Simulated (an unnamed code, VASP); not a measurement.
## One calculation of C3BrN, two programs

```xyz
10
Lattice="2.3329 1.3469 5.5622 -2.3329 1.3469 5.5622 0.0000 -2.6938 5.5622" Properties=species:S:1:pos:R:3 pbc="T T T"
C    -0.2484    1.3469    9.7338
C     1.2906   -0.4584    9.7338
C     0.2484   -1.3469    6.9527
C     1.0423    0.8885    6.9527
C    -1.2906    0.4584    6.9527
C    -1.0423   -0.8885    9.7338
Br    0.0000    0.0000    4.1716
Br    0.0000    0.0000   12.5149
N     0.0000    0.0000    0.0000
N     0.0000    0.0000    8.3433
```

Alike in both runs: task relaxation of cell and atoms; functional PBE; k mesh 6 × 6 × 6; occupations gaussian, width 0.1 eV; no spin polarisation.

```csv
,VASP,unnamed code
version,VASP 6.6.1,unnamed code
potentials or method,"VASP PAW PBE potentials, release 64 (C, Br, N)","scalar-relativistic, plane waves, PAW"
plane-wave cutoff (eV),600,420
valence electrons in the cell,48,48
```

|  | VASP | unnamed code | unnamed code less VASP |
| --- | --- | --- | --- |
| gap on the k mesh at the Fermi level, each at its own relaxed structure (eV) | none | none | - |
| relaxed volume (Å³/atom) | 10.48 | 10.46 | -0.024 |
| relaxed length of the cell vector where the two differ most in proportion (Å) | 6.298 | 6.294 | -0.0038 |

A gap of «none» marks a metal or a gap that the smearing closes.

Run times:

|  | VASP | unnamed code |
| --- | --- | --- |
| wall time | not given | 36 s |
| run on | 1 core | 1 thread |
| processor | Intel Xeon Platinum 8488C (Sapphire Rapids) | Arm Neoverse V1 |
| launch command | `mpirun -np 1 vasp_std > vasp.out` | `dft run input.yaml --threads 1 --pin off --max-ram 2560MiB --backend cpu --events-out ev --progress --plain --runs-dir out` |

Each run was timed once on a shared host, so it is rough. The unnamed code's time covers its whole relaxation, of 4 steps. The unnamed code was a development build.
